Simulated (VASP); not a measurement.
A run of VASP 6.6.1:

INCAR

```
PREC = Accurate
ENCUT = 520
EDIFF = 1E-6
ISMEAR = 0
SIGMA = 0.02
LREAL = F
LASPH = T
NELM = 120
ALGO = Normal
ISIF = 2
LWAVE = F
LCHARG = F
LDIPOL = T
IDIPOL = 3
DIPOL = 0.5 0.5 0.500
NBANDS = 11
GGA_COMPAT = F
NELMDL = -8
```

The input KPOINTS:

```
Automatic mesh
0
Gamma
  9 9 1
```

File POSCAR:

```
AlN
1.0
    2.9470000000      0.0000000000      0.0000000000
   -1.4735000000      2.5521768649      0.0000000000
    0.0000000000      0.0000000000     28.0000000000
Al N
1 1
Direct
    0.3333333333      0.6666666667      0.5025535714
    0.6666666667      0.3333333333      0.4974464286
```

Potentials or basis: VASP PAW LDA potentials, release 64 (Al, N).

The run is started by

```sh
$ cat potpaw_LDA.64/Al/POTCAR potpaw_LDA.64/N/POTCAR > POTCAR
$ mpirun -np 1 vasp_std > vasp.out
```

Hardware: 1 thread of Intel(R) Xeon(R) Processor (Emerald Rapids) (shared host).

How long does it take, and how much memory?

Wall time 42 s on 1 thread of Intel(R) Xeon(R) Processor (Emerald Rapids), with other jobs on the host, peak memory 0.25 GiB. Counts: scf iterations 26, k points 12.
